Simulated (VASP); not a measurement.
# MnPb3O8 (a cell with a defect) in VASP: single point with r2SCAN

Aim: the single point of MnPb3O8 (a cell with a defect) with r2SCAN.

All numbers are computed with VASP 6.6.1; they aren't measurements. Logs are shortened: lines on timing, memory, paths and dates and some standing lists are left out, and cuts for length are marked.

### Step 1. The cell of the first run

The cell holds a defect, 12 atoms: a = 4.957 Å, b = 4.957 Å, c = 6.773 Å, α = 90.00°, β = 90.00°, γ = 90.00°.

### Step 2. Single point, r2SCAN, collinear spin, ferromagnetic start

The input, POSCAR:

```
MnPb3O8
1.0
    4.9568000000      0.0000000000      0.0000000000
    0.0000000000      4.9568000000      0.0000000000
    0.0000000000      0.0000000000      6.7732000000
Pb Mn O
3 1 8
Direct
    0.0000000000      0.0000000000      0.0000000000
    0.5000000000      0.5000000000      0.2500000000
    0.5000000000      0.5000000000      0.7500000000
    0.0000000000      0.0000000000      0.5000000000
    0.3090000000      0.3090000000      0.0000000000
    0.3090000000      0.3090000000      0.5000000000
    0.1910000000      0.8090000000      0.2500000000
    0.1910000000      0.8090000000      0.7500000000
    0.6910000000      0.6910000000      0.0000000000
    0.6910000000      0.6910000000      0.5000000000
    0.8090000000      0.1910000000      0.2500000000
    0.8090000000      0.1910000000      0.7500000000
```

The input, INCAR.step1:

```
ALGO     = Normal         # electronic algorithm
EDIFF    = 1E-4           # SCF threshold, eV
ENCUT    = 520            # plane-wave cutoff, eV
GGA      = PE             # functional
ISMEAR   = 0              # smearing method
ISPIN    = 2              # spin polarisation
LASPH    = True           # aspherical terms in the spheres
LCHARG   = False          # write CHGCAR
LMAXMIX  = 4              # l up to which the mixer works
LREAL    = False          # projectors in reciprocal space
LWAVE    = True           # write WAVECAR
MAGMOM   = 0 0 0 4.5 0 0 0 0 0 0 0 0 # initial moments
NBANDS   = 68             # bands
NELM     = 150            # most SCF steps
PREC     = Accurate       # precision mode
SIGMA    = 0.05           # smearing width, eV
```

The input, INCAR.step2:

```
ALGO     = Normal         # electronic algorithm
EDIFF    = 1E-6           # SCF threshold, eV
ENCUT    = 520            # plane-wave cutoff, eV
ISIF     = 2              # what is computed and relaxed
ISMEAR   = 0              # smearing method
ISPIN    = 2              # spin polarisation
ISTART   = 1            
LASPH    = True           # aspherical terms in the spheres
LCHARG   = False          # write CHGCAR
LMAXMIX  = 4              # l up to which the mixer works
LMIXTAU  = True         
LORBIT   = 11             # projections on sites
LREAL    = False          # projectors in reciprocal space
LWAVE    = False          # write WAVECAR
MAGMOM   = 0 0 0 4.5 0 0 0 0 0 0 0 0 # initial moments
METAGGA  = R2SCAN         # meta-GGA
NBANDS   = 68             # bands
NELM     = 150            # most SCF steps
PREC     = Accurate       # precision mode
SIGMA    = 0.05           # smearing width, eV
```

The input, KPOINTS:

```
k-points
0
Gamma
  3 3 2
```

Potentials or basis: VASP PAW PBE potentials, release 64 (Pb_d, Mn_pv, O).

On the command line:

```console
cat potpaw_PBE.64/Pb_d/POTCAR potpaw_PBE.64/Mn_pv/POTCAR potpaw_PBE.64/O/POTCAR > POTCAR
cp INCAR.step1 INCAR
mpirun -np 1 vasp_std > vasp.out
cp INCAR.step2 INCAR
mpirun -np 1 vasp_std > vasp.out
```

OUTCAR:

```text
EDIFF = 1E-6
   ENCUT = 520
   ISIF = 2
   ISMEAR = 0
   ISPIN = 2
   ISTART = 1
   LASPH = True
   LORBIT = 11
   LREAL = False
   METAGGA = R2SCAN
   NELM = 150
   PREC = Accurate

 ion  position               nearest neighbor table
   1  0.000  0.000  0.000-   7 2.16   8 2.16  11 2.16  12 2.16   5 2.17   9 2.17   4 3.39   4 3.39
                             2 3.89   3 3.89   2 3.89   3 3.89   2 3.89   3 3.89   2 3.89   3 3.89
   2  0.500  0.500  0.250-   5 2.16   6 2.16   9 2.16  10 2.16   7 2.17  11 2.17   3 3.39   3 3.39
                             1 3.89   1 3.89   1 3.89   1 3.89
   3  0.500  0.500  0.750-   5 2.16   6 2.16   9 2.16  10 2.16   8 2.17  12 2.17   2 3.39   2 3.39
                             1 3.89   1 3.89   1 3.89   1 3.89
   4  0.000  0.000  0.500-   7 2.16   8 2.16  11 2.16  12 2.16   6 2.17  10 2.17   1 3.39   1 3.39

   5  0.309  0.309  0.000-   2 2.16   3 2.16   1 2.17
   6  0.309  0.309  0.500-   2 2.16   3 2.16   4 2.17
   7  0.191  0.809  0.250-   1 2.16   4 2.16   2 2.17
   8  0.191  0.809  0.750-   1 2.16   4 2.16   3 2.17
   9  0.691  0.691  0.000-   2 2.16   3 2.16   1 2.17
  10  0.691  0.691  0.500-   2 2.16   3 2.16   4 2.17
  11  0.809  0.191  0.250-   1 2.16   4 2.16   2 2.17
  12  0.809  0.191  0.750-   1 2.16   4 2.16   3 2.17

  LATTYP: Found a simple tetragonal cell.
 ALAT       =     4.9568000000
 C/A-ratio  =     1.3664460943

  Lattice vectors:

 A1 = (   4.9568000000,   0.0000000000,   0.0000000000)
 A2 = (   0.0000000000,   4.9568000000,   0.0000000000)
 A3 = (   0.0000000000,   0.0000000000,   6.7732000000)

Analysis of symmetry for initial positions (statically):
=====================================================================
 Subroutine PRICEL returns:
 Original cell was already a primitive cell.

 Routine SETGRP: Setting up the symmetry group for a
 simple tetragonal supercell.

 Subroutine GETGRP returns: Found  8 space group operations
 (whereof  8 operations were pure point group operations)
 out of a pool of 16 trial point group operations.

The static configuration has the point symmetry D_2h.

Analysis of symmetry for dynamics (positions and initial velocities):
=====================================================================
 Subroutine PRICEL returns:
 Original cell was already a primitive cell.

 Routine SETGRP: Setting up the symmetry group for a
 simple tetragonal supercell.

 Subroutine GETGRP returns: Found  8 space group operations
 (whereof  8 operations were pure point group operations)
 out of a pool of 16 trial point group operations.

The dynamic configuration has the point symmetry D_2h.

Analysis of structural, dynamic, and magnetic symmetry:
=====================================================================
 Subroutine PRICEL returns:
 Original cell was already a primitive cell.

 Routine SETGRP: Setting up the symmetry group for a
 simple tetragonal supercell.

 Subroutine GETGRP returns: Found  8 space group operations
 (whereof  8 operations were pure point group operations)
 out of a pool of 16 trial point group operations.

The overall configuration has the point symmetry D_2h.

 Subroutine INISYM returns: Found  8 space group operations
 (whereof  8 operations are pure point group operations),
 and found     1 'primitive' translations

----------------------------------------------------------------------------------------

                                     Primitive cell

  volume of cell :     166.4166

  direct lattice vectors                    reciprocal lattice vectors
     4.956800000  0.000000000  0.000000000     0.201743060  0.000000000  0.000000000
     0.000000000  4.956800000  0.000000000     0.000000000  0.201743060  0.000000000
     0.000000000  0.000000000  6.773200000     0.000000000  0.000000000  0.147640702

  length of vectors
     4.956800000  4.956800000  6.773200000     0.201743060  0.201743060  0.147640702

  position of ions in fractional coordinates (direct lattice)
[... 76 lines left out ...]
   ISPIN  =      2    spin polarized calculation?
   LNONCOLLINEAR =      F non collinear calculations
   LSORBIT =      F    spin-orbit coupling
   LASPH  =      T    aspherical Exc in radial PAW
   ENCUT  =  520.0 eV  38.22 Ry    6.18 a.u.   9.22  9.22 12.59*2*pi/ulx,y,z
   NELM   =    150;   NELMIN=  2; NELMDL=  0     # of ELM steps
   EDIFF  = 0.1E-05   stopping-criterion for ELM
   LREAL  =      F    real-space projection
   EDIFFG = 0.1E-04   stopping-criterion for IOM
   NSW    =      0    number of steps for IOM
   IBRION =     -1    ionic relax: 0-MD 1-quasi-New 2-CG
   NFREE  =      0    steps in history (QN), initial steepest desc. (CG)
   ISIF   =      2    stress and relaxation
   ISYM   =      2    0-nonsym 1-usesym 2-fastsym
   POTIM  = 0.5000    time-step for ionic-motion
   TEBEG  =    0.0;   TEEND  =   0.0 temperature during run
   PSTRESS=    0.0 pullay stress
   NELECT =     103.0000    total number of electrons
   NUPDOWN=      -1.0000    fix difference up-down
   EMIN   =  10.00;   EMAX   =-10.00  energy-range for DOS
   EFERMI =   0.00;   METHOD = LEGACY
   ISMEAR =     0;   SIGMA  =   0.05  broadening in eV -4-tet -1-fermi 0-gaus
   EFERMI_NEDOS =   21; number of points for ismear=-14 and -15
   IALGO  =     38    algorithm
   IMIX   =      4    mixing-type and parameters
     AMIX     =   0.40;   BMIX     =  1.00
     AMIX_MAG =   1.60;   BMIX_MAG =  1.00
  volume/ion in A,a.u.               =      13.87        93.59
  Fermi-wavevector in a.u.,A,eV,Ry     =   1.395152  2.636456 26.483066  1.946450
  Thomas-Fermi vector in A             =   2.518632
   LORBIT       =     11    0 simple, 1 ext, 2 COOP (PROOUT), +10 PAW based schemes
   METAGGA = R2SCAN    functional components
   LHFCALC =     F    Hartree Fock is set to
   AEXX    =    0.0000 exact exchange contribution
   IVDW    =     0    specifies the selected vdW correction
   LEPSILON=     F    determine dielectric tensor
   LRPA    =     F    only Hartree local field effects (RPA)
 spin polarized calculation
 Gauss-broadening in eV      SIGMA  =   0.05
  energy-cutoff  :      520.00
  volume of cell :      166.42
 maximum number of plane-waves:      4510
 NGX is ok and might be reduce to    40

 number of electron     103.0000000 magnetization      -3.0553710

 Free energy of the ion-electron system (eV)
  ---------------------------------------------------
  ext. energy  EPLUGINS =         0.00000000
  ---------------------------------------------------
  free energy    TOTEN  =      -243.62503704 eV

  energy without entropy =     -243.62203133  energy(sigma->0) =     -243.62353419

 E-fermi :   3.2280     XC(G=0): -11.2196

 val. band max:        3.2278030094   @ k =   0.0000   0.0000   0.0000
 cond. band min:       3.2451259047   @ k =   0.0000   0.0000   0.0000
 fundamental gap:      0.0173228953
 Fermi energy:         3.2279896254

 spin component 1

 k-point     1 :       0.0000    0.0000    0.0000
  band No.  band energies     occupation
      1     -44.5240      1.00000
      2     -44.4051      1.00000
      3     -44.3795      1.00000
      4     -16.0747      1.00000
      5     -15.6926      1.00000
      6     -15.5902      1.00000
[... 517 lines left out ...]
     62      12.2658      0.00000
     63      13.0813      0.00000
 Fermi energy:         3.2279896254

 spin component 2

 k-point     1 :       0.0000    0.0000    0.0000
  band No.  band energies     occupation
      1     -49.5546      1.00000
      2     -49.5349      1.00000
      3     -49.4724      1.00000
      4     -16.0111      1.00000
      5     -15.5457      1.00000
      6     -15.5262      1.00000
[... 517 lines left out ...]
     62      12.2385      0.00000
     63      13.0469      0.00000
 [bands above 63 left out]

------------------------ aborting loop because EDIFF is reached ----------------------------------------

  FORCE on cell =-STRESS in cart. coord.  units (eV):
  Direction    XX          YY          ZZ          XY          YZ          ZX
  --------------------------------------------------------------------------------------
  -------------------------------------------------------------------------------------
  Total       -6.3710774     -6.3710774     -9.4419712     -0.9523070      0.0000000      0.0000000
  in kB      -61.3375988    -61.3375988    -90.9026540     -9.1683431      0.0000000      0.0000000
  external PRESSURE =     -71.1926172 kB  Pullay stress =       0.0000000 kB

 VOLUME and BASIS-vectors are now :
 -----------------------------------------------------------------------------
  energy-cutoff  :      520.00
  volume of cell :      166.42
      direct lattice vectors                 reciprocal lattice vectors
     4.956800000  0.000000000  0.000000000     0.201743060  0.000000000  0.000000000
     0.000000000  4.956800000  0.000000000     0.000000000  0.201743060  0.000000000
     0.000000000  0.000000000  6.773200000     0.000000000  0.000000000  0.147640702

 POSITION                                       TOTAL-FORCE (eV/Angst)
 -----------------------------------------------------------------------------------
      0.00000      0.00000      0.00000         0.000000     -0.000000      0.000000
      2.47840      2.47840      1.69330         0.000000     -0.000000      0.369546
      2.47840      2.47840      5.07990         0.000000     -0.000000     -0.369546
      0.00000      0.00000      3.38660         0.000000     -0.000000      0.000000
      1.53165      1.53165      0.00000        -0.103383     -0.103383     -0.000000
      1.53165      1.53165      3.38660        -1.551489     -1.551489      0.000000
      0.94675      4.01005      1.69330        -0.835203      0.835203      1.609927
      0.94675      4.01005      5.07990        -0.835203      0.835203     -1.609927
      3.42515      3.42515      0.00000         0.103383      0.103383      0.000000
      3.42515      3.42515      3.38660         1.551489      1.551489      0.000000
      4.01005      0.94675      1.69330         0.835203     -0.835203      1.609927
      4.01005      0.94675      5.07990         0.835203     -0.835203     -1.609927
 -----------------------------------------------------------------------------------
    total drift:                               -0.000000     -0.000000      0.000000

  FREE ENERGIE OF THE ION-ELECTRON SYSTEM (eV)
  ---------------------------------------------------
  free  energy   TOTEN  =      -243.6250370415 eV

  energy  without entropy=     -243.6220313305  energy(sigma->0) =     -243.62353419

 total charge

# of ion       s       p       d       tot
------------------------------------------
    1        0.992   0.785  10.041  11.818
    2        0.991   0.792  10.039  11.822
    3        0.991   0.792  10.039  11.822
    4        0.238   6.205   4.612  11.054
    5        1.581   3.428   0.000   5.008
    6        1.577   3.383   0.000   4.960
    7        1.577   3.386   0.000   4.963
    8        1.577   3.386   0.000   4.963
    9        1.581   3.428   0.000   5.008
   10        1.577   3.383   0.000   4.960
   11        1.577   3.386   0.000   4.963
   12        1.577   3.386   0.000   4.963
--------------------------------------------------
tot         15.835  35.739  34.732  86.305

 magnetization (x)

# of ion       s       p       d       tot
------------------------------------------
    1       -0.011  -0.008   0.005  -0.014
    2       -0.011  -0.007   0.006  -0.011
    3       -0.011  -0.007   0.006  -0.011
    4       -0.025  -0.027  -3.505  -3.556
    5       -0.001   0.018   0.000   0.017
    6       -0.001   0.089   0.000   0.088
    7        0.000   0.092   0.000   0.092
    8        0.000   0.092   0.000   0.092
    9       -0.001   0.018   0.000   0.017
   10       -0.001   0.089   0.000   0.088
   11        0.000   0.092   0.000   0.092
   12        0.000   0.092   0.000   0.092
--------------------------------------------------
tot         -0.060   0.532  -3.487  -3.015
```

It took 17 min on 1 thread of Intel Xeon 8259CL, shared host; peak memory 0.45 GiB.

Results:

```
Free energy                                           : -243.6250 eV
Pressure                                              : -7.1 GPa
Largest force                                         : 2.194 eV/Å
Net moment                                            : -3.06 μB per cell
Site moments                                          : Pb -0.01; Mn -3.56; O +0.02, +0.09 (each value once) μB
Valence electrons inside the program's atomic spheres : Pb 11.82; Mn 11.05; O 5.01, 4.96 (each value once)
```

Forces in eV/Å, atoms in the order of the input:
```
Pb   0.000  0.000  0.000
Pb   0.000  0.000  0.370
Pb   0.000  0.000 -0.370
Mn   0.000  0.000  0.000
O   -0.103 -0.103  0.000
O   -1.551 -1.551  0.000
O   -0.835  0.835  1.610
O   -0.835  0.835 -1.610
O    0.103  0.103  0.000
O    1.551  1.551  0.000
O    0.835 -0.835  1.610
O    0.835 -0.835 -1.610
```

Levels at points of the mesh, in eV from the Fermi level:
Spin up:
| k point | band 46 | band 47 | band 48 | band 49 | band 50 | band 51 | band 52 | band 53 | band 54 | band 55 |
| --- | --- | --- | --- | --- | --- | --- | --- | --- | --- | --- |
| (0.00, 0.00, 0.00) | -0.98 | -0.65 | -0.61 | -0.61 | 0.00 | 0.42 | 2.24 | 2.81 | 2.86 | 3.07 |
| (0.00, 0.00, 0.50) | -0.75 | -0.52 | -0.47 | -0.45 | -0.33 | 2.23 | 2.31 | 2.80 | 2.82 | 2.90 |
Spin down:
```tsv
k point	band 49	band 50	band 51	band 52	band 53	band 54	band 55	band 56	band 57	band 58
(0.00, 0.00, 0.00)	-0.69	-0.53	-0.44	-0.37	0.02	0.23	0.71	0.98	4.49	4.78
(0.00, 0.00, 0.50)	-0.48	-0.44	-0.41	-0.30	-0.30	0.32	0.48	2.38	3.36	5.19
```

Caveat: the k points lie up to 0.46 Å⁻¹ apart; the PAW data sets were made with another functional, which shifts forces and pressure a little; spin-orbit coupling is left out, which moves the levels of the heavy elements; semilocal functionals often make such compounds metallic where correlation or magnetic order opens a gap, which also shifts bond lengths.
